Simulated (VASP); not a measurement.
Write the native input for VASP 6.6.1 that does the following.

* Task: single point
* Functional: PBE
* Dispersion: D3(BJ)
* Potentials or basis: VASP PAW PBE potentials, release 64 (Zr_sv, S)
* Cutoff: 400 eV
* k mesh: 9 × 9 × 1
* Occupations: gaussian, width 0.05 eV
* Spin: no spin polarisation
* Dipole correction: yes
* Further INCAR settings: ALGO = Normal; EDIFF = 1e-06; NBANDS = 33; NELMDL = -8

The structure of ZrS2 lies in POSCAR:

```
ZrS2
1.0
    3.6492441831      0.0000000000      0.0000000000
   -1.8246220916      3.1603381672      0.0000000000
    0.0000000000      0.0000000000     23.3346168787
Zr S
2 4
Direct
    0.0000000000      0.0000000000      0.2553568482
   -0.3333333333      0.8333333333      0.5277979374
    0.3333333333      0.6666666667      0.3178671618
    0.6666666667      0.3333333333      0.1928465345
    0.0000000000      1.5000000000      0.5903082511
    0.3333333333      1.1666666667      0.4652876238
```

This cell differs from its parent crystal: layers slid over each other.

The input as run:

INCAR

```
PREC = Accurate
ENCUT = 400
EDIFF = 1E-6
ISMEAR = 0
SIGMA = 0.05
LREAL = False
LASPH = True
NELM = 120
ALGO = Normal
ISIF = 2
LWAVE = False
LCHARG = False
LDIPOL = True
IDIPOL = 3
DIPOL = 0.5 0.5 0.392
GGA = PE
IVDW = 12
NBANDS = 33
GGA_COMPAT = False
NELMDL = -8
```

KPOINTS

```
Automatic mesh
0
Gamma
  9 9 1
```

Potentials or basis: VASP PAW PBE potentials, release 64 (Zr_sv, S).

Run with:

```console
$ cat potpaw_PBE.64/Zr_sv/POTCAR potpaw_PBE.64/S/POTCAR > POTCAR
$ mpirun -np 1 vasp_std > vasp.out
```

It gave:

```
Largest force              : 0.060 eV/Å
Band gap on the k mesh     : 1.04 eV (least direct gap 1.66 eV)
Dispersion energy per atom : -0.282 eV
```

Caveat: the cell differs from its parent crystal (layers slid over each other).

Wall time 3.4 min on 1 thread of Intel Xeon 8259CL (shared host), peak memory 0.36 GiB.
